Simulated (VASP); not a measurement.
# Cu25W (a cell with a defect) in VASP: single point with PBEsol

Aim: the single point of Cu25W (a cell with a defect) with PBEsol.

All numbers are computed with VASP 6.6.1; they aren't measurements. Logs are shortened: lines on timing, memory, paths and dates and some standing lists are left out, and cuts for length are marked.

**1. The cell of the first run**

The cell holds a defect, 26 atoms: a = 7.560 Å, b = 7.560 Å, c = 7.560 Å, α = 60.00°, β = 60.00°, γ = 60.00°.

**2. Single point, PBEsol**

INCAR

```
PREC = Accurate ; ENCUT = 520
EDIFF = 1E-6 ; ISMEAR = 1
SIGMA = 0.1 ; LREAL = Auto
LASPH = True ; NELM = 80
ALGO = Fast ; ISIF = 2
LWAVE = False ; LCHARG = False
GGA = PS ; NBANDS = 164
```

KPOINTS

```
Automatic mesh
0
Gamma
  4 4 4
```

POSCAR

```
Cu25W
1.0
    0.0000000000      5.3454650035      5.3454650035
    5.3454650035      0.0000000000      5.3454650035
    5.3454650035      5.3454650035      0.0000000000
W Cu
1 25
Direct
    0.0000000000      0.0000000000      0.3183613807
    0.0000000000      0.0000000000      0.6682790921
    0.0027717052      0.3380039195     -0.0065696811
   -0.0009353160      0.3326680820      0.3348090852
   -0.0000749540      0.3287692000      0.6721449953
    0.0000749540      0.6712308000      0.0008392412
   -0.0027717052      0.6619960805      0.3342059436
    0.0009353160      0.6673319180      0.6665418512
    0.3380039195      0.0027717052     -0.0065696811
    0.3326680820     -0.0009353160      0.3348090852
    0.3287692000     -0.0000749540      0.6721449953
    0.3357346973      0.3357346973      0.0001354929
    0.3318834960      0.3318834960      0.3351880756
    0.3337647607      0.3337647607      0.6654305206
    0.3272257394      0.6727742606      0.0020630444
    0.3357853139      0.6642146861      0.3320449010
    0.3336471607      0.6663528393      0.6684633397
    0.6712308000      0.0000749540      0.0008392412
    0.6619960805     -0.0027717052      0.3342059436
    0.6673319180      0.0009353160      0.6665418512
    0.6727742606      0.3272257394      0.0020630444
    0.6642146861      0.3357853139      0.3320449010
    0.6663528393      0.3336471607      0.6684633397
    0.6681165040      0.6681165040     -0.0010449324
    0.6662352393      0.6662352393      0.3329600419
    0.6642653027      0.6642653027      0.6716048876
```

Potentials or basis: VASP PAW PBE potentials, release 64 (W_sv, Cu).

The run is started by

```console
cat potpaw_PBE.64/W_sv/POTCAR potpaw_PBE.64/Cu/POTCAR > POTCAR
mpirun -np 1 vasp_std > vasp.out
```

OUTCAR:

```text
PREC = Accurate
   ENCUT = 520
   EDIFF = 1E-6
   ISMEAR = 1
   LREAL = Auto
   LASPH = True
   NELM = 80
   ISIF = 2
   GGA = PS

 ion  position               nearest neighbor table
   1  0.000  0.000  0.318-   3 2.51   7 2.51   9 2.51  19 2.51  16 2.54  22 2.54  10 2.58   4 2.58
                            20 2.58   8 2.58   2 2.65
   2  0.000  0.000  0.668-   6 2.50  18 2.50  11 2.50   5 2.50   8 2.52  20 2.52  10 2.52   4 2.52
                            17 2.52  23 2.52   1 2.65
   3  0.003  0.338  0.993-   5 2.48   8 2.48  14 2.49  21 2.50   1 2.51  24 2.51  12 2.53   9 2.53
                             6 2.54   4 2.55  22 2.56
   4  0.999  0.333  0.335-   7 2.48  13 2.51   2 2.52  23 2.52  25 2.52  10 2.52  22 2.53  12 2.54
                             5 2.54   6 2.54   3 2.55   1 2.58
   5  1.000  0.329  0.672-   3 2.48  21 2.48  11 2.49   2 2.50  23 2.52  14 2.52  13 2.53  26 2.54
                             7 2.54   4 2.54   8 2.54
   6  0.000  0.671  0.001-   7 2.48  15 2.48  18 2.49   2 2.50  17 2.52  25 2.52  24 2.53  12 2.54
                             3 2.54   8 2.54   4 2.54
   7  0.997  0.662  0.334-   6 2.48   4 2.48  25 2.49  15 2.50   1 2.51  13 2.51  26 2.53  19 2.53
                             5 2.54   8 2.55  16 2.56
   8  0.001  0.667  0.667-   3 2.48  24 2.51   2 2.52  17 2.52  14 2.52  20 2.52  16 2.53  26 2.54
                             6 2.54   5 2.54   7 2.55   1 2.58
   9  0.338  0.003  0.993-  11 2.48  20 2.48  14 2.49  15 2.50   1 2.51  24 2.51  12 2.53   3 2.53
[... 21 lines left out ...]
  20  0.667  0.001  0.667-   9 2.48  24 2.51   2 2.52  23 2.52  14 2.52   8 2.52  22 2.53  26 2.54
                            18 2.54  11 2.54  19 2.55   1 2.58
  21  0.673  0.327  0.002-   5 2.48  18 2.48  22 2.50  19 2.50   3 2.50  23 2.52  26 2.52  12 2.52
                            24 2.55  13 2.55  15 2.61
  22  0.664  0.336  0.332-  16 2.48  21 2.50  25 2.51  14 2.51  13 2.52  24 2.52   4 2.53  20 2.53
                             1 2.54  23 2.54  19 2.56   3 2.56
  23  0.666  0.334  0.668-  12 2.50  26 2.50  17 2.52  18 2.52   5 2.52  20 2.52   4 2.52   2 2.52
                            21 2.52  14 2.53  25 2.53  22 2.54
  24  0.668  0.668  0.999-  26 2.50  25 2.51   3 2.51   9 2.51   8 2.51  20 2.51  16 2.52  22 2.52
                             6 2.53  18 2.53  21 2.55  15 2.55
  25  0.666  0.666  0.333-   7 2.49  19 2.49  16 2.51  22 2.51  24 2.51  18 2.52   6 2.52  10 2.52
                             4 2.52  23 2.53  17 2.53  26 2.55
  26  0.664  0.664  0.672-  17 2.50  23 2.50  24 2.50  15 2.52  21 2.52  19 2.53   7 2.53   5 2.54
                            11 2.54  20 2.54   8 2.54  25 2.55

  LATTYP: Found a face centered cubic cell.
 ALAT       =    10.6909300070

  Lattice vectors:

 A1 = (   0.0000000000,   5.3454650035,   5.3454650035)
 A2 = (   5.3454650035,   0.0000000000,   5.3454650035)
 A3 = (   5.3454650035,   5.3454650035,   0.0000000000)

Analysis of symmetry for initial positions (statically):
=====================================================================
 Subroutine PRICEL returns:
 Original cell was already a primitive cell.

 Routine SETGRP: Setting up the symmetry group for a
 face centered cubic supercell.

 Subroutine GETGRP returns: Found  4 space group operations
 (whereof  4 operations were pure point group operations)
 out of a pool of 48 trial point group operations.

The static configuration has the point symmetry C_2v.

Analysis of symmetry for dynamics (positions and initial velocities):
=====================================================================
 Subroutine PRICEL returns:
 Original cell was already a primitive cell.

 Routine SETGRP: Setting up the symmetry group for a
 face centered cubic supercell.

 Subroutine GETGRP returns: Found  4 space group operations
 (whereof  4 operations were pure point group operations)
 out of a pool of 48 trial point group operations.

The dynamic configuration has the point symmetry C_2v.

 Subroutine INISYM returns: Found  4 space group operations
 (whereof  4 operations are pure point group operations),
 and found     1 'primitive' translations

----------------------------------------------------------------------------------------

                                     Primitive cell

  volume of cell :     305.4826

  direct lattice vectors                    reciprocal lattice vectors
     0.000000000  5.345465004  5.345465004    -0.093537232  0.093537232  0.093537232
     5.345465004  0.000000000  5.345465004     0.093537232 -0.093537232  0.093537232
     5.345465004  5.345465004  0.000000000     0.093537232  0.093537232 -0.093537232

  length of vectors
     7.559629105  7.559629105  7.559629105     0.162011238  0.162011238  0.162011238

[... 68 lines left out ...]
    -0.023384308  0.023384308  0.023384308     0.250000000  0.000000000  0.000000000
     0.023384308 -0.023384308  0.023384308     0.000000000  0.250000000  0.000000000
     0.023384308  0.023384308 -0.023384308     0.000000000  0.000000000  0.250000000

  Length of vectors
     0.040502810  0.040502810  0.040502810

  Shift w.r.t. Gamma in fractional coordinates (k-lattice)
     0.000000000  0.000000000  0.000000000

 Subroutine IBZKPT returns following result:
 ===========================================

 Found     18 irreducible k-points:

 Following reciprocal coordinates:
            Coordinates               Weight
  0.000000  0.000000  0.000000      1.000000
  0.250000  0.000000  0.000000      4.000000
  0.000000  0.000000  0.250000      4.000000
  0.500000  0.000000  0.000000      2.000000
  0.000000  0.000000  0.500000      2.000000
  0.250000  0.250000  0.000000      2.000000
[... 10 lines left out ...]
 -0.250000  0.500000  0.250000      4.000000
  0.250000 -0.250000  0.500000      2.000000
   k-points           NKPTS =     18   k-points in BZ     NKDIM =     18   number of bands    NBANDS=    164
   number of dos      NEDOS =    301   number of ions     NIONS =     26
   total plane-waves  NPLWV = 175616
   dimension x,y,z NGX =    56 NGY =   56 NGZ =   56
   dimension x,y,z NGXF=   112 NGYF=  112 NGZF=  112
   ions per type =               1  25
   NGX,Y,Z   is equivalent  to a cutoff of  12.32, 12.32, 12.32 a.u.
   NGXF,Y,Z  is equivalent  to a cutoff of  24.63, 24.63, 24.63 a.u.
 SYSTEM =  unknown system
   PREC   = accura    normal or accurate (medium, high low for compatibility)
   ISTART =      0    job   : 0-new  1-cont  2-samecut
   ICHARG =      2    charge: 1-file 2-atom 10-const
   ISPIN  =      1    spin polarized calculation?
   LNONCOLLINEAR =      F non collinear calculations
   LSORBIT =      F    spin-orbit coupling
   LASPH  =      T    aspherical Exc in radial PAW
   ENCUT  =  520.0 eV  38.22 Ry    6.18 a.u.  14.06 14.06 14.06*2*pi/ulx,y,z
   NELM   =     80;   NELMIN=  2; NELMDL= -5     # of ELM steps
   EDIFF  = 0.1E-05   stopping-criterion for ELM
   LREAL  =      T    real-space projection
   EDIFFG = 0.1E-04   stopping-criterion for IOM
   NSW    =      0    number of steps for IOM
   IBRION =     -1    ionic relax: 0-MD 1-quasi-New 2-CG
   NFREE  =      0    steps in history (QN), initial steepest desc. (CG)
   ISIF   =      2    stress and relaxation
   ISYM   =      2    0-nonsym 1-usesym 2-fastsym
   POTIM  = 0.5000    time-step for ionic-motion
   TEBEG  =    0.0;   TEEND  =   0.0 temperature during run
   PSTRESS=    0.0 pullay stress
   NELECT =     289.0000    total number of electrons
   NUPDOWN=      -1.0000    fix difference up-down
   EMIN   =  10.00;   EMAX   =-10.00  energy-range for DOS
   EFERMI =   0.00;   METHOD = LEGACY
   ISMEAR =     1;   SIGMA  =   0.10  broadening in eV -4-tet -1-fermi 0-gaus
   EFERMI_NEDOS =   21; number of points for ismear=-14 and -15
   IALGO  =     68    algorithm
   IMIX   =      4    mixing-type and parameters
     AMIX     =   0.40;   BMIX     =  1.00
     AMIX_MAG =   1.60;   BMIX_MAG =  1.00
  volume/ion in A,a.u.               =      11.75        79.29
  Fermi-wavevector in a.u.,A,eV,Ry     =   1.607109  3.036995 35.141111  2.582799
  Thomas-Fermi vector in A             =   2.703190
   LORBIT       =      0    0 simple, 1 ext, 2 COOP (PROOUT), +10 PAW based schemes
   GGA     = PS    functional components
   LHFCALC =     F    Hartree Fock is set to
   AEXX    =    0.0000 exact exchange contribution
   IVDW    =     0    specifies the selected vdW correction
   LEPSILON=     F    determine dielectric tensor
   LRPA    =     F    only Hartree local field effects (RPA)
 non-spin polarized calculation
 RMM-DIIS sequential band-by-band and
 Methfessel and Paxton  Order N= 1 SIGMA  =   0.10
  energy-cutoff  :      520.00
  volume of cell :      305.48
 maximum number of plane-waves:      8291
   NGX = 29   NGY = 29   NGZ = 29

 number of electron     288.9999983 magnetization

 Free energy of the ion-electron system (eV)
  ---------------------------------------------------
  ext. energy  EPLUGINS =         0.00000000
  ---------------------------------------------------
  free energy    TOTEN  =      -117.70161691 eV

  energy without entropy =     -117.69580049  energy(sigma->0) =     -117.69967810

 E-fermi :   7.8750     XC(G=0): -13.0302

 val. band max:        7.8743365564   @ k =   0.0000   0.2500   0.2500
 cond. band min:       7.8759079703   @ k =   0.5000   0.0000   0.0000
 fundamental gap:      0.0015714139
 Fermi energy:         7.8749733316

 k-point     1 :       0.0000    0.0000    0.0000
  band No.  band energies     occupation
      1     -66.2637      2.00000
      2     -30.5211      2.00000
      3     -30.5121      2.00000
      4     -30.4561      2.00000
      5      -1.7884      2.00000
      6       1.4301      2.00000
[... 2851 lines left out ...]
    155      10.1961      0.00000
    156      10.2845      0.00000
 [bands above 156 left out]

------------------------ aborting loop because EDIFF is reached ----------------------------------------

  FORCE on cell =-STRESS in cart. coord.  units (eV):
  Direction    XX          YY          ZZ          XY          YZ          ZX
  --------------------------------------------------------------------------------------
  -------------------------------------------------------------------------------------
  Total        2.0871389      2.0871389      4.1408029     -1.0667761      0.0000000      0.0000000
  in kB       10.9465048     10.9465048     21.7174423     -5.5949655      0.0000000      0.0000000
  external PRESSURE =      14.5368173 kB  Pullay stress =       0.0000000 kB

 VOLUME and BASIS-vectors are now :
 -----------------------------------------------------------------------------
  energy-cutoff  :      520.00
  volume of cell :      305.48
      direct lattice vectors                 reciprocal lattice vectors
     0.000000000  5.345465004  5.345465004    -0.093537232  0.093537232  0.093537232
     5.345465004  0.000000000  5.345465004     0.093537232 -0.093537232  0.093537232
     5.345465004  5.345465004  0.000000000     0.093537232  0.093537232 -0.093537232

 POSITION                                       TOTAL-FORCE (eV/Angst)
 -----------------------------------------------------------------------------------
      1.70179      1.70179      0.00000        -0.013731     -0.013731     -0.000000
      3.57226      3.57226      0.00000         0.006973      0.006973     -0.000000
      7.11714      5.32516      1.82160         0.000277     -0.010678      0.013678
      3.56798      7.13018      7.11873         0.012202      0.002777      0.015652
      5.35035      8.93799      7.10249         0.002591      0.000326     -0.002475
      3.59253      0.00489      3.58844         0.000326      0.002591      0.002475
[... 18 lines left out ...]
      5.34116      5.34116      7.12267         0.000951      0.000951     -0.006638
      7.14085      7.14085      7.10161        -0.007822     -0.007822      0.005719
 -----------------------------------------------------------------------------------
    total drift:                               -0.003479     -0.003479     -0.000019

  FREE ENERGIE OF THE ION-ELECTRON SYSTEM (eV)
  ---------------------------------------------------
  free  energy   TOTEN  =      -117.7016169074 eV

  energy  without entropy=     -117.6958004903  energy(sigma->0) =     -117.69967810
```

Wall time 77 min (1 thread of Oxide Virtual Turin-like, shared host); peak memory 0.77 GiB.

What came out:

| Quantity | Value |
| --- | --- |
| Free energy | -117.7016 eV |
| Pressure | 1.5 GPa |
| Largest force | 0.020 eV/Å |
| Band gap on the k mesh | zero (an odd number of electrons rules out a gap without spin polarisation) |

Forces on the atoms (eV/Å):
```
W   -0.014 -0.014  0.000
Cu   0.007  0.007  0.000
Cu   0.000 -0.011  0.014
Cu   0.012  0.003  0.016
Cu   0.003  0.000 -0.002
Cu   0.000  0.003  0.002
Cu  -0.011  0.000 -0.014
Cu   0.003  0.012 -0.016
Cu  -0.011  0.000  0.014
Cu   0.003  0.012  0.016
Cu   0.000  0.003 -0.002
Cu  -0.008 -0.008 -0.006
Cu   0.007  0.007 -0.003
Cu   0.001  0.001  0.007
Cu  -0.007  0.005  0.000
Cu  -0.004  0.008  0.000
Cu  -0.004 -0.007  0.000
Cu   0.003  0.000  0.002
Cu   0.000 -0.011 -0.014
Cu   0.012  0.003 -0.016
Cu   0.005 -0.007  0.000
Cu   0.008 -0.004  0.000
Cu  -0.007 -0.004  0.000
Cu   0.007  0.007  0.003
Cu   0.001  0.001 -0.007
Cu  -0.008 -0.008  0.006
```

Caveat: the PAW data sets were made with another functional, which shifts forces and pressure a little; spin-orbit coupling is left out, which moves the levels of the heavy elements.
